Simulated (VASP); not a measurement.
# TiBeH2 in VASP: notebook, part 2 of 2

VASP 6.6.1. Earlier steps stand in the parts before.

**3. Single point, PBE**

INCAR reads:

```
SYSTEM = TiBeH2
PREC = Accurate
ENCUT = 520
EDIFF = 1E-6
ISMEAR = 0
SIGMA = 0.2
LREAL = .FALSE.
LASPH = .TRUE.
NELM = 80
ALGO = Normal
ISIF = 2
LWAVE = .FALSE.
LCHARG = .TRUE.
GGA = PE
LELF = .TRUE.
LVHAR = .TRUE.
NBANDS = 26
```

KPOINTS reads:

```
regular mesh
0
G
  8 6 4
  0 0 0
```

POSCAR reads:

```
TiBeH2
1.0
   -0.0001086110      2.7902505062      0.0003950063
   -0.0031206799     -0.0007204088      3.8471493064
    5.5140589253     -0.0002120987      0.0043467472
Ti Be H
2 2 4
Direct
    0.5608727705      0.5000258107      0.2500381193
    0.4388319720      0.4999957089      0.7500119452
   -0.0001070859      0.0176304818     -0.0000252008
   -0.0000023812     -0.0176477713      0.5000323130
    0.0005413101      0.3787738706      0.4997716708
    0.0001396943      0.6211624233      0.0000891480
    0.6501351718      0.0000165789      0.2499820494
    0.3495885484      0.0000428972      0.7500999550
```

Potentials or basis: VASP PAW PBE potentials, release 64 (Ti_sv, Be, H).

The run is started by

```console
$ cat potpaw_PBE.64/Ti_sv/POTCAR potpaw_PBE.64/Be/POTCAR potpaw_PBE.64/H/POTCAR > POTCAR
$ mpirun -np 1 vasp_std > vasp.out
```

It took 3.1 min on 1 thread of Intel Xeon Platinum 8259CL at 2.50GHz (Skylake/Cascade Lake), shared host; peak memory 0.27 GiB.

Results (log left out):

```yaml
Free_energy: -37.3403 eV
Pressure: -0.1 GPa
Largest_force: 0.013 eV/Å
Band_gap_on_the_k_mesh: zero (band 16 reaches 8.13 eV, above the bottom of band 17 at 7.60 eV)
```

Forces on the atoms (eV/Å):
```
Ti  -0.001 -0.009  0.000
Ti   0.001  0.013  0.001
Be   0.000  0.000  0.009
Be   0.000  0.000 -0.009
H   -0.001 -0.002  0.003
H    0.001 -0.001 -0.003
H    0.000 -0.002  0.000
H    0.000  0.002 -0.001
```

Stress tensor (GPa, compression positive):
```
-0.09  0.00  0.00
 0.00 -0.17  0.00
 0.00  0.00 -0.04
```

Levels at points of the mesh, in eV from the Fermi level:
```csv
k point,band 13,band 14,band 15,band 16,band 17,band 18,band 19,band 20
"(0.00, 0.00, 0.00)",-2.51,-1.57,-1.35,-1.20,1.11,1.99,2.01,2.23
"(0.50, 0.00, 0.00)",-2.50,-2.40,-1.27,-0.64,-0.27,-0.16,1.04,1.06
"(0.00, 0.50, 0.00)",-4.68,-1.73,-1.07,0.12,1.20,1.20,1.22,1.43
"(0.50, 0.50, 0.00)",-3.23,-2.93,-2.12,-1.60,0.91,0.92,1.21,1.69
"(0.00, 0.00, 0.50)",-1.92,-1.92,-1.29,-1.29,1.66,1.66,2.08,2.08
"(0.50, 0.00, 0.50)",-1.99,-1.99,-1.51,-1.51,0.63,0.63,0.87,0.87
"(0.00, 0.50, 0.50)",-1.95,-1.94,-0.85,-0.84,0.63,0.63,1.62,1.62
"(0.50, 0.50, 0.50)",-3.74,-3.73,0.15,0.16,0.47,0.47,1.46,1.46
```

**4. Single point, PBE**

INCAR reads:

```
PREC = Accurate
ENCUT = 520
EDIFF = 1E-7
ISMEAR = 0
SIGMA = 0.1
LREAL = F
LASPH = T
NELM = 60
ALGO = Normal
ISIF = 2
LWAVE = F
LCHARG = F
GGA = PE
NBANDS = 26
```

KPOINTS reads:

```
Automatic mesh
0
Gamma
  14 10 8
```

POSCAR reads:

```
TiBeH2
1.0
    2.7918694280      0.0000000000      0.0000000000
    0.0000000000      3.8450511106      0.0000000000
    0.0000000000      0.0000000000      5.5190043559
Ti Be H
2 2 4
Direct
    0.0614655686      0.5000000000      0.0000000000
    0.9385344314      0.5000000000      0.5000000000
    0.5000000000      0.0178787562      0.7500000000
    0.5000000000      0.9821212438      0.2500000000
    0.5000000000      0.3791654815      0.2500000000
    0.5000000000      0.6208345185      0.7500000000
    0.1513386279      0.0000000000      0.0000000000
    0.8486613721      0.0000000000      0.5000000000
```

Potentials or basis: VASP PAW PBE potentials, release 64 (Ti_sv, Be, H).

The run is started by

```console
$ cat potpaw_PBE.64/Ti_sv/POTCAR potpaw_PBE.64/Be/POTCAR potpaw_PBE.64/H/POTCAR > POTCAR
$ mpirun -np 1 vasp_std > vasp.out
```

OUTCAR:

```text
PREC = Accurate
   ENCUT = 520
   EDIFF = 1E-7
   ISMEAR = 0
   LREAL = F
   LASPH = T
   NELM = 60
   ISIF = 2
   GGA = PE

 ion  position               nearest neighbor table
   1  0.061  0.500  0.000-   5 1.90   6 1.90   3 2.62   4 2.62   2 2.78   2 2.78
   2  0.939  0.500  0.500-   5 1.90   6 1.90   3 2.62   4 2.62   1 2.78   1 2.78
   3  0.500  0.018  0.750-   6 1.53   2 2.62   1 2.62
   4  0.500  0.982  0.250-   5 1.53   2 2.62   1 2.62
   5  0.500  0.379  0.250-   4 1.53   2 1.90   1 1.90
   6  0.500  0.621  0.750-   3 1.53   2 1.90   1 1.90
   7  0.151  0.000  0.000-
[... 913 lines left out ...]
  Total       -0.0432734     -0.0064116     -0.0373241      0.0000000      0.0000000      0.0000000
  in kB       -1.1702358     -0.1733891     -1.0093514      0.0000000      0.0000000      0.0000000
  external PRESSURE =      -0.7843255 kB  Pullay stress =       0.0000000 kB

 VOLUME and BASIS-vectors are now :
 -----------------------------------------------------------------------------
  energy-cutoff  :      520.00
  volume of cell :       59.25
      direct lattice vectors                 reciprocal lattice vectors
     2.791869428  0.000000000  0.000000000     0.358182940  0.000000000  0.000000000
     0.000000000  3.845051111  0.000000000     0.000000000  0.260074566  0.000000000
     0.000000000  0.000000000  5.519004356     0.000000000  0.000000000  0.181192102

 POSITION                                       TOTAL-FORCE (eV/Angst)
 -----------------------------------------------------------------------------------
      0.17160      1.92253      0.00000        -0.009021      0.000000      0.000000
      2.62027      1.92253      2.75950         0.009021      0.000000      0.000000
      1.39593      0.06874      4.13925        -0.000000      0.008715      0.000000
      1.39593      3.77631      1.37975        -0.000000     -0.008715      0.000000
      1.39593      1.45791      1.37975         0.000000      0.007228     -0.000000
      1.39593      2.38714      4.13925         0.000000     -0.007228      0.000000
      0.42252      0.00000      0.00000        -0.000088      0.000000      0.000000
      2.36935      0.00000      2.75950         0.000088      0.000000      0.000000
 -----------------------------------------------------------------------------------
    total drift:                               -0.000000     -0.000000      0.000000

  FREE ENERGIE OF THE ION-ELECTRON SYSTEM (eV)
  ---------------------------------------------------
  free  energy   TOTEN  =       -37.3301278149 eV

  energy  without entropy=      -37.3235494144  energy(sigma->0) =      -37.32683861
```

It took 6.9 min on 1 thread of Intel Xeon Platinum 8259CL at 2.50GHz (Skylake/Cascade Lake), shared host; peak memory 0.43 GiB.

Results:

```yaml
Free_energy: -37.3301 eV
Pressure: -0.1 GPa
Largest_force: 0.009 eV/Å
Band_gap_on_the_k_mesh: zero (band 16 reaches 8.06 eV, above the bottom of band 17 at 7.41 eV)
```

Forces in eV/Å, atoms in the order of the input:
```
Ti  -0.009  0.000  0.000
Ti   0.009  0.000  0.000
Be   0.000  0.009  0.000
Be   0.000 -0.009  0.000
H    0.000  0.007  0.000
H    0.000 -0.007  0.000
H    0.000  0.000  0.000
H    0.000  0.000  0.000
```

**5. Summary**

| cell | k mesh | smearing | gap on the mesh (eV) | pressure (GPa) | largest force (eV/Å) |
| --- | --- | --- | --- | --- | --- |
| a = 2.790, b = 3.847, c = 5.514 Å, 8 atoms | 6 × 4 × 4 | gaussian 0.1 eV | none | 0.0 | 0.10 |
| a = 2.790, b = 3.847, c = 5.514 Å, 8 atoms | 8 × 6 × 4 | gaussian 0.2 eV | none | -0.1 | 0.01 |
| a = 2.792, b = 3.845, c = 5.519 Å, 8 atoms | 14 × 10 × 8 | gaussian 0.1 eV | none | -0.1 | 0.01 |

Alike in all rows: task single point; level PBE; potentials or basis VASP PAW PBE potentials, release 64 (Ti_sv, Be, H); no spin polarisation; cutoff (eV) 520.

Caveats: some runs use coarse meshes.

Absolute energies hang on the potentials; compare differences alone.
